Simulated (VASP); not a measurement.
# Sm in VASP: further runs, part 2 of 2

VASP 6.6.1. The steps go on from the part before.

### Step 3. Single point, PBE, collinear spin, ferromagnetic start

Contents of INCAR:

```
PREC = Accurate
ENCUT = 520
EDIFF = 1E-7
ISMEAR = -1
SIGMA = 0.03
LREAL = F
LASPH = T
NELM = 150
ALGO = Normal
ISIF = 2
LWAVE = F
LCHARG = F
ISPIN = 2
MAGMOM = 5
LORBIT = 11
LMAXMIX = 6
GGA = PE
NBANDS = 18
```

Contents of KPOINTS:

```
Automatic mesh
0
Gamma
  12 12 12
```

Contents of POSCAR:

```
Sm
1.0
    0.0000000000      2.6872891017      2.6872891017
    2.6872891017      0.0000000000      2.6872891017
    2.6872891017      2.6872891017      0.0000000000
Sm
1
Direct
    0.0000000000      0.0000000000      0.0000000000
```

Potentials or basis: VASP PAW PBE potentials, release 64 (Sm).

Command:

```sh
$ cat potpaw_PBE.64/Sm/POTCAR > POTCAR
$ mpirun -np 1 vasp_std > vasp.out
```

OUTCAR:

```text
PREC = Accurate
   ENCUT = 520
   EDIFF = 1E-7
   ISMEAR = -1
   LREAL = F
   LASPH = T
   NELM = 150
   ISIF = 2
   ISPIN = 2
   LORBIT = 11
   GGA = PE

 ion  position               nearest neighbor table
   1  0.000  0.000  0.000-

  LATTYP: Found a face centered cubic cell.
 ALAT       =     5.3745782034

  Lattice vectors:

 A1 = (   0.0000000000,   2.6872891017,   2.6872891017)
 A2 = (   2.6872891017,   0.0000000000,   2.6872891017)
 A3 = (   2.6872891017,   2.6872891017,   0.0000000000)

Analysis of symmetry for initial positions (statically):
=====================================================================
 Subroutine PRICEL returns:
 Original cell was already a primitive cell.

 Routine SETGRP: Setting up the symmetry group for a
 face centered cubic supercell.

 Subroutine GETGRP returns: Found 48 space group operations
 (whereof 48 operations were pure point group operations)
 out of a pool of 48 trial point group operations.

The static configuration has the point symmetry O_h .

Analysis of symmetry for dynamics (positions and initial velocities):
=====================================================================
 Subroutine PRICEL returns:
 Original cell was already a primitive cell.

 Routine SETGRP: Setting up the symmetry group for a
 face centered cubic supercell.

 Subroutine GETGRP returns: Found 48 space group operations
 (whereof 48 operations were pure point group operations)
 out of a pool of 48 trial point group operations.

The dynamic configuration has the point symmetry O_h .

Analysis of structural, dynamic, and magnetic symmetry:
=====================================================================
 Subroutine PRICEL returns:
 Original cell was already a primitive cell.

 Routine SETGRP: Setting up the symmetry group for a
 face centered cubic supercell.

[... 125 lines left out ...]
  Thomas-Fermi vector in A             =   2.353689
   LORBIT       =     11    0 simple, 1 ext, 2 COOP (PROOUT), +10 PAW based schemes
   GGA     = PE    functional components
   LHFCALC =     F    Hartree Fock is set to
   AEXX    =    0.0000 exact exchange contribution
   IVDW    =     0    specifies the selected vdW correction
   LEPSILON=     F    determine dielectric tensor
   LRPA    =     F    only Hartree local field effects (RPA)
 spin polarized calculation
  energy-cutoff  :      520.00
  volume of cell :       38.81
 maximum number of plane-waves:      1056
   NGX = 15   NGY = 15   NGZ = 15

 number of electron      15.9999999 magnetization       6.5798608

 Free energy of the ion-electron system (eV)
  ---------------------------------------------------
  ext. energy  EPLUGINS =         0.00000000
  ---------------------------------------------------
  free energy    TOTEN  =        -9.33677081 eV

  energy without entropy =       -9.30658309  energy(sigma->0) =       -9.32167695

 E-fermi :   2.4288     XC(G=0):  -9.1861

 val. band max:        2.4286596782   @ k =  -0.4167   0.1667   0.0833
 cond. band min:       2.4336008416   @ k =  -0.4167   0.4167   0.0833
 fundamental gap:      0.0049411635
 Fermi energy:         2.4287894220

 spin component 1

 k-point     1 :       0.0000    0.0000    0.0000
  band No.  band energies     occupation
      1     -37.6270      1.00000
      2     -16.9345      1.00000
      3     -16.9345      1.00000
      4     -16.9345      1.00000
      5      -1.9274      1.00000
      6       2.1771      0.99977
[... 493 lines left out ...]
     17       8.4398      0.00000
     18       9.7974      0.00000

 [... further k-points ...]

 spin component 2

 k-point     1 :       0.0000    0.0000    0.0000
  band No.  band energies     occupation
      1     -34.9234      1.00000
      2     -14.8512      1.00000
      3     -14.8512      1.00000
      4     -14.8512      1.00000
      5      -0.7665      1.00000
      6       5.3997      0.00000
[... 493 lines left out ...]
     17       9.7992      0.00000
     18      11.1568      0.00000

 [... further k-points ...]
[... 5 lines left out ...]
  --------------------------------------------------------------------------------------
  -------------------------------------------------------------------------------------
  Total       -0.0391369     -0.0391369     -0.0391369      0.0000000      0.0000000     -0.0000000
  in kB       -1.6155614     -1.6155614     -1.6155614      0.0000000      0.0000000     -0.0000000
  external PRESSURE =      -1.6155614 kB  Pullay stress =       0.0000000 kB

 VOLUME and BASIS-vectors are now :
 -----------------------------------------------------------------------------
  energy-cutoff  :      520.00
  volume of cell :       38.81
      direct lattice vectors                 reciprocal lattice vectors
     0.000000000  2.687289102  2.687289102    -0.186061113  0.186061113  0.186061113
     2.687289102  0.000000000  2.687289102     0.186061113 -0.186061113  0.186061113
     2.687289102  2.687289102  0.000000000     0.186061113  0.186061113 -0.186061113

 POSITION                                       TOTAL-FORCE (eV/Angst)
 -----------------------------------------------------------------------------------
      0.00000      0.00000      0.00000         0.000000     -0.000000     -0.000000
 -----------------------------------------------------------------------------------
    total drift:                               -0.000000     -0.000000     -0.000000

  FREE ENERGIE OF THE ION-ELECTRON SYSTEM (eV)
  ---------------------------------------------------
  free  energy   TOTEN  =        -9.3367708083 eV

  energy  without entropy=       -9.3065830922  energy(sigma->0) =       -9.32167695

 total charge

# of ion       s       p       d       f       tot
--------------------------------------------------
    1        2.075   5.622   0.383   5.540  13.620

 magnetization (x)

# of ion       s       p       d       f       tot
--------------------------------------------------
    1       -0.006  -0.064   0.235   5.537   5.702
```

Wall time 3 min (1 thread of Intel Xeon Platinum 8259CL at 2.50GHz (Skylake/Cascade Lake), shared host); peak memory 0.24 GiB.

What came out:

- Free energy: -9.3368 eV
- Pressure: -0.2 GPa
- Net moment: 6.58 μB per cell
- Site moments: Sm +5.70 μB
- Valence electrons inside the program's atomic spheres: Sm 13.62

Caveat: the magnetic or orbital state may not be the lowest; spin-orbit coupling is left out, which moves the levels of the heavy elements. The state reached can hang on the start; a lower one may exist.

### Step 4. Relaxation of cell and atoms, PBE, collinear spin, ferromagnetic start

This run uses another cell than the first one, of 27.60 Å³/atom, 0.711 times its volume.

Contents of INCAR:

```
SYSTEM = Sm
PREC = Accurate
ENCUT = 600
EDIFF = 1E-7
ISMEAR = -1
SIGMA = 0.03
LREAL = .False.
LASPH = .True.
NELM = 150
ALGO = Normal
ISIF = 3
LWAVE = .False.
LCHARG = .False.
ISPIN = 2
MAGMOM = 5
LORBIT = 11
LMAXMIX = 6
GGA = PE
IBRION = 2
NSW = 100
EDIFFG = -0.005
```

Contents of KPOINTS:

```
Automatic mesh
0
Gamma
  12 12 12
  0 0 0
```

Contents of POSCAR:

```
Sm
1.0
    0.0000000000      2.3987156878      2.3987156878
    2.3987156878      0.0000000000      2.3987156878
    2.3987156878      2.3987156878      0.0000000000
Sm
1
Direct
    0.0000000000      0.0000000000      0.0000000000
```

Command:

```sh
$ cat potpaw_PBE.64/Sm/POTCAR > POTCAR
$ mpirun -np 1 vasp_std > vasp.out
```

Run time: 12 min. Hardware: 1 thread of Intel Xeon Platinum 8259CL at 2.50GHz (Skylake/Cascade Lake), shared host; peak memory 0.24 GiB.

It converged, with:

```
Free energy                                           : -9.3313 eV
Relaxed volume                                        : 38.17 Å³/atom
Relaxed cell                                          : a = 3.779 Å, b = 3.779 Å, c = 3.779 Å, α = 60.00°, β = 60.00°, γ = 60.00°
Space group after relaxing (to 0.05 Å)                : Fm-3m (No. 225)
Energy gained by relaxing                             : 262.0 meV/atom
Ionic steps                                           : 3
Pressure after relaxing                               : 0.0 GPa
Net moment                                            : 6.57 μB per cell
Site moments                                          : Sm +5.70 μB
Valence electrons inside the program's atomic spheres : Sm 13.62
```

Step by step:
```csv
step,energy change (eV),largest force (eV/Å),pressure (GPa),volume (Å³)
1,0.0000,0.0000,9.68,27.60
2,-0.2431,0.0000,1.89,34.82
3,-0.2620,0.0000,0.01,38.17
```

Final structure:
```
Sm
1.0
     0.00000    2.67226    2.67226
     2.67226    0.00000    2.67226
     2.67226    2.67226    0.00000
Sm
1
Direct
  0.00000 0.00000 0.00000
```

Levels at points of the mesh, in eV from the Fermi level:
Spin up:
```
           k point  band 10  band 11  band 12  band 13  band 14  band 15
(0.00, 0.00, 0.00)    -0.18    -0.18    -0.18     1.78     1.78     1.78
(0.50, 0.00, 0.00)    -0.02    -0.02    -0.01     1.15     1.62     1.62
(0.50, 0.50, 0.00)    -0.15    -0.04    -0.04     0.12     2.53     5.61
```
Spin down:
| k point | band 2 | band 3 | band 4 | band 5 | band 6 | band 7 | band 8 | band 9 |
| --- | --- | --- | --- | --- | --- | --- | --- | --- |
| (0.00, 0.00, 0.00) | -17.25 | -17.25 | -17.25 | -3.21 | 2.99 | 2.99 | 2.99 | 3.03 |
| (0.50, 0.00, 0.00) | -18.04 | -17.36 | -17.36 | -0.71 | 2.10 | 2.74 | 2.74 | 3.25 |
| (0.50, 0.50, 0.00) | -17.99 | -17.53 | -17.53 | -0.75 | 0.30 | 3.25 | 3.61 | 3.74 |

Caveat: the magnetic or orbital state may not be the lowest; the electronic state changed during the relaxation; the volume moved by over 15 % at a fixed basis, so the end points are rough; spin-orbit coupling is left out, which moves the levels of the heavy elements.

### Step 5. Overview

| task | cell | cutoff (eV) | gap on the mesh (eV) | pressure (GPa) | moment (μB) |
| --- | --- | --- | --- | --- | --- |
| single point | a = 3.800, b = 3.800, c = 3.772 Å, angles 60.2, 60.2, 60.5°, 1 atom | 520 | none | -0.2 | 6.58 |
| single point | a = 3.800 Å, angles 60.0°, 1 atom | 520 | none | -0.2 | 6.58 |
| relaxation of cell and atoms | relaxed from a = 3.392 Å, angles 60.0°, 1 atom | 600 | none | 0.0 | 6.57 |

Alike in all rows: level PBE; potentials or basis VASP PAW PBE potentials, release 64 (Sm); spin collinear, ferromagnetic start; k mesh 12 × 12 × 12; smearing fermi-dirac 0.03 eV.

Caveats: the magnetic or orbital state may not be the lowest; spin-orbit coupling is left out, which moves the levels of the heavy elements; the electronic state changed during the relaxation (some runs); the volume moved by over 15 % at a fixed basis, so the end points are rough (some runs).

Total energies depend on the potentials used, so only differences within one code and one set of settings carry meaning.
